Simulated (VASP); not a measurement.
# Li3Y (P6_3/mmc) in VASP: further runs

The runs below take Li3Y through relaxation of volume and atoms at fixed shape, single point, with PBE.

Program: VASP 6.6.1. These are calculated values, not measurements. Logs are shortened: lines on timing, memory, paths and dates and some standing lists are left out, and cuts for length are marked.

### Step 1. The cell of the first run

Symmetry: P6_3/mmc, No. 194, hexagonal system. Conventional cell: a = 6.568 Å, b = 6.568 Å, c = 4.993 Å, α = 90.00°, β = 90.00°, γ = 120.00°. Within 3.9 Å of Li (site symmetry mm2) lie 8 Li at 2.95 to 3.62 Å and 4 Y at 3.25 to 3.29 Å. Within 4.3 Å of Y (site symmetry -6m2) lie 12 Li at 3.25 to 3.29 Å.

### Step 2. Relaxation of volume and atoms at fixed shape, PBE

File INCAR:

```
PREC = Accurate ; ENCUT = 600
EDIFF = 1E-6 ; ISMEAR = 1
SIGMA = 0.1 ; LREAL = F
LASPH = T ; NELM = 80
ALGO = Normal ; ISIF = 8
LWAVE = F ; LCHARG = F
GGA = PE ; IBRION = 2
NSW = 80 ; EDIFFG = -0.03
```

File KPOINTS:

```
regular mesh
0
Gamma
  4 4 5
```

File POSCAR:

```
Li3Y
1.0
    6.5680938900      0.0000000000      0.0000000000
   -3.2840469400      5.6881361600      0.0000000000
    0.0000000000      0.0000000000      4.9927860000
Li Y
6 2
Direct
    0.2995380000      0.1497690000      0.7500000000
    0.8502310000      0.1497690000      0.7500000000
    0.8502310000      0.7004620000      0.7500000000
    0.7004620000      0.8502310000      0.2500000000
    0.1497690000      0.8502310000      0.2500000000
    0.1497690000      0.2995380000      0.2500000000
    0.6666666700      0.3333333300      0.2500000000
    0.3333333300      0.6666666700      0.7500000000
```

Potentials or basis: VASP PAW PBE potentials, release 64 (Li_sv, Y_sv).

Launch:

```console
cat potpaw_PBE.64/Li_sv/POTCAR potpaw_PBE.64/Y_sv/POTCAR > POTCAR
mpirun -np 1 vasp_std > vasp.out
```

OUTCAR:

```text
PREC = Accurate
   ENCUT = 600
   EDIFF = 1E-6
   ISMEAR = 1
   LREAL = F
   LASPH = T
   NELM = 80
   ISIF = 8
   GGA = PE
   IBRION = 2
   NSW = 80
   EDIFFG = -0.03

 ion  position               nearest neighbor table
   1  0.300  0.150  0.750-   7 3.25   7 3.25   8 3.29   8 3.29
   2  0.850  0.150  0.750-   7 3.25   7 3.25   8 3.29   8 3.29
   3  0.850  0.700  0.750-   7 3.25   7 3.25   8 3.29   8 3.29
   4  0.700  0.850  0.250-   8 3.25   8 3.25   7 3.29   7 3.29
   5  0.150  0.850  0.250-   8 3.25   8 3.25   7 3.29   7 3.29
   6  0.150  0.300  0.250-   8 3.25   8 3.25   7 3.29   7 3.29
   7  0.667  0.333  0.250-   2 3.25   2 3.25   3 3.25   3 3.25   1 3.25   1 3.25   4 3.29   6 3.29
                             5 3.29   5 3.29   4 3.29   6 3.29
   8  0.333  0.667  0.750-   5 3.25   5 3.25   6 3.25   6 3.25   4 3.25   4 3.25   1 3.29   3 3.29
                             2 3.29   2 3.29   1 3.29   3 3.29

  LATTYP: Found a hexagonal cell.
 ALAT       =     6.5680938900
 C/A-ratio  =     0.7601575257

  Lattice vectors:

 A1 = (   6.5680938900,   0.0000000000,   0.0000000000)
 A2 = (  -3.2840469400,   5.6881361600,   0.0000000000)
 A3 = (   0.0000000000,   0.0000000000,   4.9927860000)

Analysis of symmetry for initial positions (statically):
=====================================================================
 Subroutine PRICEL returns:
 Original cell was already a primitive cell.

 Routine SETGRP: Setting up the symmetry group for a
 hexagonal supercell.

 Subroutine GETGRP returns: Found 24 space group operations
 (whereof 12 operations were pure point group operations)
 out of a pool of 24 trial point group operations.

The static configuration has the point symmetry D_3d.
 The point group associated with its full space group is D_6h.

Analysis of symmetry for dynamics (positions and initial velocities):
=====================================================================
 Subroutine PRICEL returns:
 Original cell was already a primitive cell.

 Routine SETGRP: Setting up the symmetry group for a
 hexagonal supercell.

 Subroutine GETGRP returns: Found 24 space group operations
 (whereof 12 operations were pure point group operations)
 out of a pool of 24 trial point group operations.

The dynamic configuration has the point symmetry D_3d.
[... 85 lines left out ...]
   dimension x,y,z NGXF=   108 NGYF=  108 NGZF=   80
   ions per type =               6   2
   NGX,Y,Z   is equivalent  to a cutoff of  13.67, 13.67, 13.32 a.u.
   NGXF,Y,Z  is equivalent  to a cutoff of  27.34, 27.34, 26.64 a.u.
 SYSTEM =  unknown system
   PREC   = accura    normal or accurate (medium, high low for compatibility)
   ISTART =      0    job   : 0-new  1-cont  2-samecut
   ICHARG =      2    charge: 1-file 2-atom 10-const
   ISPIN  =      1    spin polarized calculation?
   LNONCOLLINEAR =      F non collinear calculations
   LSORBIT =      F    spin-orbit coupling
   LASPH  =      T    aspherical Exc in radial PAW
   ENCUT  =  600.0 eV  44.10 Ry    6.64 a.u.  13.12 13.12  9.97*2*pi/ulx,y,z
   NELM   =     80;   NELMIN=  2; NELMDL= -5     # of ELM steps
   EDIFF  = 0.1E-05   stopping-criterion for ELM
   LREAL  =      F    real-space projection
   EDIFFG = -.3E-01   stopping-criterion for IOM
   NSW    =     80    number of steps for IOM
   IBRION =      2    ionic relax: 0-MD 1-quasi-New 2-CG
   NFREE  =      1    steps in history (QN), initial steepest desc. (CG)
   ISIF   =      8    stress and relaxation
   ISYM   =      2    0-nonsym 1-usesym 2-fastsym
   POTIM  = 0.5000    time-step for ionic-motion
   TEBEG  =    0.0;   TEEND  =   0.0 temperature during run
   PSTRESS=    0.0 pullay stress
   NELECT =      40.0000    total number of electrons
   NUPDOWN=      -1.0000    fix difference up-down
   EMIN   =  10.00;   EMAX   =-10.00  energy-range for DOS
   EFERMI =   0.00;   METHOD = LEGACY
   ISMEAR =     1;   SIGMA  =   0.10  broadening in eV -4-tet -1-fermi 0-gaus
   EFERMI_NEDOS =   21; number of points for ismear=-14 and -15
   IALGO  =     38    algorithm
   IMIX   =      4    mixing-type and parameters
     AMIX     =   0.40;   BMIX     =  1.00
     AMIX_MAG =   1.60;   BMIX_MAG =  1.00
  volume/ion in A,a.u.               =      23.32       157.35
  Fermi-wavevector in a.u.,A,eV,Ry     =   0.979890  1.851724 13.064106  0.960185
  Thomas-Fermi vector in A             =   2.110778
   LORBIT       =      0    0 simple, 1 ext, 2 COOP (PROOUT), +10 PAW based schemes
   GGA     = PE    functional components
   LHFCALC =     F    Hartree Fock is set to
   AEXX    =    0.0000 exact exchange contribution
   IVDW    =     0    specifies the selected vdW correction
   LEPSILON=     F    determine dielectric tensor
   LRPA    =     F    only Hartree local field effects (RPA)
 conjugate gradient relaxation of ions
 non-spin polarized calculation
 Methfessel and Paxton  Order N= 1 SIGMA  =   0.10
  energy-cutoff  :      600.00
  volume of cell :      186.53
 maximum number of plane-waves:      6254
 NGX is ok and might be reduce to    54

--------------------------------------- Ionic step        1  -------------------------------------------

 number of electron      40.0000019 magnetization

 Free energy of the ion-electron system (eV)
  ---------------------------------------------------
  ext. energy  EPLUGINS =         0.00000000
  ---------------------------------------------------
  free energy    TOTEN  =       -22.85652034 eV

  energy without entropy =      -22.85734633  energy(sigma->0) =      -22.85679567

------------------------ aborting loop because EDIFF is reached ----------------------------------------

  FORCE on cell =-STRESS in cart. coord.  units (eV):
  Direction    XX          YY          ZZ          XY          YZ          ZX
  --------------------------------------------------------------------------------------
  -------------------------------------------------------------------------------------
  Total        0.0091340      0.0091340     -0.0344944      0.0000000      0.0000000      0.0000000
  in kB        0.0784547      0.0784547     -0.2962834      0.0000000      0.0000000      0.0000000
  external PRESSURE =      -0.0464580 kB  Pullay stress =       0.0000000 kB
[... 71 lines left out ...]
--------------------------------------- Ionic step        3  -------------------------------------------

 number of electron      40.0000018 magnetization

 Free energy of the ion-electron system (eV)
  ---------------------------------------------------
  ext. energy  EPLUGINS =         0.00000000
  ---------------------------------------------------
  free energy    TOTEN  =       -22.85770674 eV

  energy without entropy =      -22.85861658  energy(sigma->0) =      -22.85801002

 E-fermi :   1.4292     XC(G=0):  -7.9477

 val. band max:        1.4091353909   @ k =   0.0000   0.0000   0.2000
 cond. band min:       1.4339902183   @ k =   0.2500   0.0000   0.0000
 fundamental gap:      0.0248548274
 Fermi energy:         1.4291864401

 k-point     1 :       0.0000    0.0000    0.0000
  band No.  band energies     occupation
      1     -44.5558      2.00000
      2     -44.5446      2.00000
      3     -44.5446      2.00000
      4     -44.5414      2.00000
      5     -44.5378      2.00000
      6     -44.5378      2.00000
[... 360 lines left out ...]
  FREE ENERGIE OF THE ION-ELECTRON SYSTEM (eV)
  ---------------------------------------------------
  free  energy   TOTEN  =       -22.8577067360 eV

  energy  without entropy=      -22.8586165757  energy(sigma->0) =      -22.85801002

 reached required accuracy - stopping structural energy minimisation
```

OSZICAR:

```text
N       E                     dE             d eps       ncg     rms          rms(c)
DAV:   1     0.252659736868E+03    0.25266E+03   -0.20187E+04   600   0.173E+03
DAV:   2     0.177379751573E+02   -0.23492E+03   -0.23146E+03   624   0.432E+02
DAV:   3    -0.180215949820E+02   -0.35760E+02   -0.35462E+02  1187   0.838E+01
DAV:   4    -0.242748811014E+02   -0.62533E+01   -0.62070E+01   943   0.494E+01
[... 22 lines left out ...]
DAV:   3    -0.228576998799E+02   -0.28415E-04   -0.67241E-04   955   0.124E-01    0.140E-02
DAV:   4    -0.228577036957E+02   -0.38158E-05   -0.26110E-05   947   0.240E-02    0.133E-02
DAV:   5    -0.228577050410E+02   -0.13453E-05   -0.24640E-06   580   0.634E-03    0.797E-03
DAV:   6    -0.228577063829E+02   -0.13419E-05   -0.55273E-07   372   0.530E-03    0.268E-03
DAV:   7    -0.228577067360E+02   -0.35312E-06   -0.41392E-07   364   0.308E-03
   3 F= -.22857707E+02 E0= -.22858010E+02  d E =-.118639E-02
```

Run time: 2.1 min. Hardware: 1 thread of Intel Xeon 8481C, shared host; peak memory 0.39 GiB.

Results:

| Property | Result |
| --- | --- |
| Free energy | -22.8577 eV |
| Relaxed volume | 23.31 Å³/atom |
| Relaxed cell | a = 6.567 Å, b = 6.567 Å, c = 4.992 Å, α = 90.00°, β = 90.00°, γ = 120.00° |
| Space group after relaxing (to 0.1 Å) | P6_3/mmc (No. 194) |
| Energy gained by relaxing | 0.1 meV/atom |
| Ionic steps | 3 |
| Pressure after relaxing | 0.0 GPa |
| Largest force after relaxing | 0.024 eV/Å |
| Band gap on the k mesh | zero (bands 20 and 21 overlap by 0.52 eV) |

Forces in eV/Å, atoms in the order of the input:
```
Li   0.020  0.012  0.000
Li  -0.020  0.012  0.000
Li   0.000 -0.024  0.000
Li  -0.020 -0.012  0.000
Li   0.020 -0.012  0.000
Li   0.000  0.024  0.000
Y    0.000  0.000  0.000
Y    0.000  0.000  0.000
```

The path:
| step | energy change (eV) | largest force (eV/Å) | pressure (GPa) | volume (Å³) |
| --- | --- | --- | --- | --- |
| 1 | 0.0000 | 0.0350 | 0.00 | 186.53 |
| 2 | -0.0003 | 0.0324 | 0.00 | 186.51 |
| 3 | -0.0012 | 0.0235 | 0.02 | 186.46 |

Final structure:
```
Li Y
1.0
     6.56724    0.00000    0.00000
    -3.28362    5.68739    0.00000
     0.00000    0.00000    4.99213
Li Y
6 2
Direct
  0.30073 0.15036 0.75000
  0.84964 0.15036 0.75000
  0.84964 0.69927 0.75000
  0.69927 0.84964 0.25000
  0.15036 0.84964 0.25000
  0.15036 0.30073 0.25000
  0.66667 0.33333 0.25000
  0.33333 0.66667 0.75000
```

Levels at points of the mesh, in eV from the Fermi level:
```tsv
k point	band 18	band 19	band 20	band 21	band 22	band 23
(0.00, 0.00, 0.00)	-0.40	-0.40	-0.22	-0.22	0.50	0.92
(0.50, 0.00, 0.00)	-0.51	-0.03	0.30	0.33	0.46	0.46
```

Caveat: the cutoff is under 1.25 times the usual one of these potentials, so pressure, stress and relaxed cells hold a basis-set (Pulay) error.

### Step 3. Single point, PBE

This run uses another cell than the first one, of 23.46 Å³/atom.

File INCAR:

```
ALGO     = Normal         # electronic algorithm
EDIFF    = 1E-6           # SCF threshold, eV
ENCUT    = 520            # plane-wave cutoff, eV
GGA      = PE             # functional
ISIF     = 2              # what is computed and relaxed
ISMEAR   = 1              # smearing method
LASPH    = T              # aspherical terms in the spheres
LCHARG   = T              # write CHGCAR
LELF     = T              # ELF
LREAL    = F              # projectors in reciprocal space
LVHAR    = T            
LWAVE    = F              # write WAVECAR
NBANDS   = 30             # bands
NELM     = 60             # most SCF steps
PREC     = Accurate       # precision mode
SIGMA    = 0.1            # smearing width, eV
```

File KPOINTS:

```
k-points
0
Gamma
  4 4 5
```

File POSCAR:

```
Li3Y
1.0
    6.5819379699     -0.0000000029      0.0000000000
   -3.2909689824      5.7001254895      0.0000000000
    0.0000000000      0.0000000000      5.0033096829
Li Y
6 2
Direct
    0.3033371135      0.1516685567      0.7500000000
    0.8483314433      0.1516685567      0.7500000000
    0.8483314433      0.6966628865      0.7500000000
    0.6966628865      0.8483314433      0.2500000000
    0.1516685567      0.8483314433      0.2500000000
    0.1516685567      0.3033371135      0.2500000000
    0.6666666667      0.3333333333      0.2500000000
    0.3333333333      0.6666666667      0.7500000000
```

Potentials or basis: VASP PAW PBE potentials, release 64 (Li_sv, Y_sv).

Launch:

```console
cat potpaw_PBE.64/Li_sv/POTCAR potpaw_PBE.64/Y_sv/POTCAR > POTCAR
mpirun -np 1 vasp_std > vasp.out
```

It took 98 s on 1 thread of Intel Xeon (Emerald Rapids), shared host; peak memory 0.33 GiB.

The run converged. Its results:

```yaml
Free_energy: -22.8599 eV
Band_gap_on_the_k_mesh: zero (bands 20 and 21 overlap by 0.52 eV)
```

Forces on the atoms (eV/Å):
```
Li   0.002  0.001  0.000
Li  -0.002  0.001  0.000
Li   0.000 -0.003  0.000
Li  -0.002 -0.001  0.000
Li   0.002 -0.001  0.000
Li   0.000  0.003  0.000
Y    0.000  0.000  0.000
Y    0.000  0.000  0.000
```

Levels at points of the mesh, in eV from the Fermi level:
```csv
k point,band 16,band 17,band 18,band 19,band 20,band 21,band 22,band 23,band 24,band 25
"(0.00, 0.00, 0.00)",-0.67,-0.60,-0.38,-0.38,-0.22,-0.22,0.52,0.91,0.91,1.53
"(0.50, 0.00, 0.00)",-2.67,-1.57,-0.51,-0.02,0.30,0.32,0.45,0.46,1.07,1.09
```

Caveat: the cutoff is under 1.25 times the usual one of these potentials, so pressure, stress and relaxed cells hold a basis-set (Pulay) error.

The gap in the log of VASP goes by the Fermi energy; the results here count the filled bands.